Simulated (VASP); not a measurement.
A run of VASP 6.6.1 is set up as follows.

File INCAR:

```
PREC = Accurate
ENCUT = 520
EDIFF = 1E-6
ISMEAR = 0
SIGMA = 0.1
LREAL = F
LASPH = T
NELM = 60
ALGO = Normal
ISIF = 2
LWAVE = F
LCHARG = F
GGA = PE
NBANDS = 35
```

File KPOINTS:

```
regular mesh
0
Gamma
  8 8 8
```

Contents of POSCAR:

```
GaBiSe4
1.0
    5.6687845061      0.0000000000      0.0000000000
    0.0000000000      5.6687845061      0.0000000000
    0.0000000000      0.0000000000      5.6822765194
Ga Bi Se
1 1 4
Direct
    0.0000000000      0.0000000000      0.0000000000
    0.5000000000      0.5000000000      0.5000000000
    0.0000000000      0.5000000000      0.5000000000
    0.5000000000      0.0000000000      0.5000000000
    0.0000000000      0.0000000000      0.5000000000
    0.5000000000      0.5000000000      0.0000000000
```

Potentials or basis: VASP PAW PBE potentials, release 64 (Ga_d, Bi_d, Se).

Command:

```bash
$ cat potpaw_PBE.64/Ga_d/POTCAR potpaw_PBE.64/Bi_d/POTCAR potpaw_PBE.64/Se/POTCAR > POTCAR
$ mpirun -np 1 vasp_std > vasp.out
```

**Question.** What does it give for the pressure?

**Answer.** 0.0 GPa.

**Question.** What does it give for the band gap on the k mesh?

**Answer.** Zero (bands 26 and 27 overlap by 1.79 eV).

Caveat: spin-orbit coupling is left out, which moves the levels of the heavy elements.

Time and hardware: the PBE single point behind this (6 atoms in its input) needed 3.5 min on one MPI rank of AMD EPYC 9R45 (Zen 5). The host was shared, so the time is rough.
